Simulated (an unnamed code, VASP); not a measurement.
One calculation of Bi, two programs

```
CELL_PARAMETERS angstrom
4.27684 0.00000 0.00000
-2.13842 3.70385 0.00000
0.00000 0.00000 4.20900
ATOMIC_POSITIONS crystal
Bi 0.33333 0.66667 0.25000
Bi 0.66667 0.33333 0.75000
```

Alike in both runs: task relaxation of cell and atoms; functional PBEsol; k mesh 12 × 12 × 10; occupations gaussian, width 0.1 eV; no spin polarisation.

|  | VASP | unnamed code |
| --- | --- | --- |
| version | VASP 6.6.1 | unnamed code |
| potentials or method | VASP PAW PBE potentials, release 64 (Bi_d) | scalar-relativistic, plane waves, PAW |
| plane-wave cutoff (eV) | 600 | 420 |
| valence electrons in the cell | 30 | 30 |

```tsv
	VASP	unnamed code	unnamed code less VASP
gap on the k mesh at the Fermi level, each at its own relaxed structure (eV)	none	none	-
relaxed volume (Å³/atom)	33.25	33.26	+0.008
relaxed length of the cell vector where the two differ most in proportion (Å)	4.216	4.217	+0.0008
```

VASP's potentials were made for PBE, not for PBEsol. A gap of «none» marks a metal or a gap that the smearing closes.

Spin-orbit coupling is off throughout.

Time and hardware:

|  | VASP | unnamed code |
| --- | --- | --- |
| wall time | not given | 36 s |
| run on | 1 core | 1 thread |
| processor | Intel Xeon 8259CL | Arm Neoverse V1 |
| launch command | `mpirun -np 1 vasp_std > vasp.out` | `dft run input.yaml --threads 1 --pin off --max-ram 2560MiB --backend cpu --events-out ev --progress --plain --runs-dir out` |

Each run was timed once on a host shared with other jobs, which can slow it. The unnamed code's time covers its whole relaxation, of 4 steps. The unnamed code was a development build. These times show the scale of the cost.
